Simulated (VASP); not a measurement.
Input of a VASP 6.6.1 run:

File INCAR:

```
PREC = Accurate
ENCUT = 600
EDIFF = 1E-7
ISMEAR = 0
SIGMA = 0.1
LREAL = False
LASPH = True
NELM = 200
ALGO = Normal
ISIF = 3
LWAVE = False
LCHARG = False
GGA = PE
IBRION = 2
NSW = 100
EDIFFG = -0.01
GGA_COMPAT = False
NELMIN = 4
LMAXMIX = 6
```

KPOINTS

```
regular mesh
0
Gamma
  6 6 10
```

The input POSCAR:

```
Tm3BF
1.0
    5.8755078583      0.0000000000      0.0000000000
    0.0000000000      5.8755078583      0.0000000000
    0.0000000000      0.0000000000      4.0278129018
Tm B F
3 1 1
Direct
    0.0000000000      0.5000000000      0.0000000000
    0.5000000000      0.0000000000      0.0000000000
    0.0000000000      0.0000000000      0.0000000000
    0.5000000000      0.5000000000      0.5000000000
    0.0000000000      0.0000000000      0.5000000000
```

Potentials or basis: VASP PAW PBE potentials, release 64 (Tm_3, B, F), 4f in core.

Command:

```console
$ cat potpaw_PBE.64/Tm_3/POTCAR potpaw_PBE.64/B/POTCAR potpaw_PBE.64/F/POTCAR > POTCAR
$ mpirun -np 1 vasp_std > vasp.out
```

(1) What does it give for the relaxed cell?

(2) Estimate the band gap on the k mesh.

(3) Predict the relaxed volume.

(4) Predict the space group after relaxing (to 0.1 Å).

## Answers

(1) a = 5.877 Å, b = 5.877 Å, c = 4.053 Å, α = 90.00°, β = 90.00°, γ = 90.00°.

(2) zero (an odd number of electrons rules out a gap without spin polarisation).

(3) 27.99 Å³/atom.

(4) P4/mmm (No. 123).

Caveat: spin-orbit coupling is left out, which moves the levels of the heavy elements; the 4f electrons are frozen in the core, so they carry no moment and show no levels; an odd number of electrons without spin polarisation forces a metal; a magnetic or distorted state may lie lower; the run has no spin polarisation.

Timing: the PBE cell relaxation behind this (5 atoms in its input) needed 3.4 min (wall time) on one MPI rank of Intel Xeon 6975P-C (Granite Rapids). The host was shared with other jobs, which can slow a run.
